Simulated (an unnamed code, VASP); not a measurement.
**InP in VASP and in the unnamed code**

```
CELL_PARAMETERS angstrom
0.00000 3.07234 2.72129
2.72129 0.00000 2.72129
2.72129 3.07234 0.00000
ATOMIC_POSITIONS crystal
In 0.00000 0.00000 0.00000
P 0.75000 0.75000 0.75000
```

Alike in both runs: task single point; functional LDA; k mesh 12 × 12 × 12; occupations gaussian, width 0.05 eV; no spin polarisation.

|  | VASP | unnamed code |
| --- | --- | --- |
| version | VASP 6.6.1 | unnamed code |
| potentials or method | VASP PAW LDA potentials, release 64 (In_d, P), cutoff 520 eV | scalar-relativistic, plane waves, PAW |
| valence electrons in the cell | 18 | 18 |

```csv
,VASP,unnamed code,unnamed code less VASP
gap on the k mesh at the Fermi level (eV),0.73,0.70,-0.031
least direct gap on the mesh (eV),0.73,0.70,-0.031
pressure (GPa),6.7,6.7,-0.02
"traceless stress, the component that is largest in VASP (GPa)",-4.26,-4.27,-0.011
```

LDA's correlation is that of Perdew and Zunger in VASP and of Perdew and Wang (1992) in the unnamed code.

Cost of the runs:

- unnamed code: 5.4 s of wall time on 1 thread of an Intel Xeon 6975P-C (Granite Rapids), started by `dft run input.yaml --threads 1 --pin off --max-ram 2048MiB --backend cpu --events-out ev --progress --plain --runs-dir out`.

Each run was timed once on a host shared with other jobs, which can slow it. A time includes anything else that the run computed. The unnamed code was a development build. These times show the scale of the cost.
